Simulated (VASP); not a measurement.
**Be2Se3: single point with PBE**

The system is Be2Se3.

```
CELL_PARAMETERS angstrom
3.61561 0.00000 0.00000
-1.80780 3.13121 0.00000
0.00000 0.00000 15.49318
ATOMIC_POSITIONS crystal
Be 0.66667 0.33333 0.89567
Be 0.33333 0.66667 0.39567
Be 0.66667 0.33333 0.60433
Be 0.33333 0.66667 0.10433
Se 0.33333 0.66667 0.83340
Se 0.66667 0.33333 0.33340
Se 0.66667 0.33333 0.16660
Se 0.33333 0.66667 0.66660
Se 0.00000 0.00000 0.00000
Se 0.00000 0.00000 0.50000
```

The cell was generated, and may not be a known phase.

* Program: VASP 6.6.1
* Task: single point
* Functional: PBE
* Potentials or basis: VASP PAW PBE potentials, release 64 (Be, Se)
* Cutoff: 600 eV
* k mesh: 5 × 5 × 1
* Occupations: gaussian, width 0.2 eV
* Spin: no spin polarisation

```yaml
Pressure: 0.1 GPa
Largest_force: 0.015 eV/Å
Band_gap_on_the_k_mesh: zero (bands 22 and 23 overlap by 0.46 eV)
```

Forces in eV/Å, atoms in the order of the input:
```
Be   0.000  0.000  0.012
Be   0.000  0.000  0.012
Be   0.000  0.000 -0.012
Be   0.000  0.000 -0.012
Se   0.000  0.000 -0.015
Se   0.000  0.000 -0.015
Se   0.000  0.000  0.015
Se   0.000  0.000  0.015
Se   0.000  0.000  0.000
Se   0.000  0.000  0.000
```

Stress tensor (GPa, compression positive):
```
 0.13  0.00  0.00
 0.00  0.13  0.00
 0.00  0.00 -0.10
```

Levels at points of the mesh, in eV from the Fermi level:
| k point | band 18 | band 19 | band 20 | band 21 | band 22 | band 23 | band 24 | band 25 | band 26 | band 27 |
| --- | --- | --- | --- | --- | --- | --- | --- | --- | --- | --- |
| (0.00, 0.00, 0.00) | -0.74 | -0.36 | -0.36 | -0.36 | -0.34 | -0.34 | 2.10 | 2.85 | 3.18 | 3.91 |

Wall time 71 s on 1 thread of Intel(R) Xeon(R) Processor (Emerald Rapids), on a shared host, peak memory 0.32 GiB.

Caveat: the k points lie up to 0.41 Å⁻¹ apart; semilocal functionals underestimate gaps, and a narrow one can read as zero.
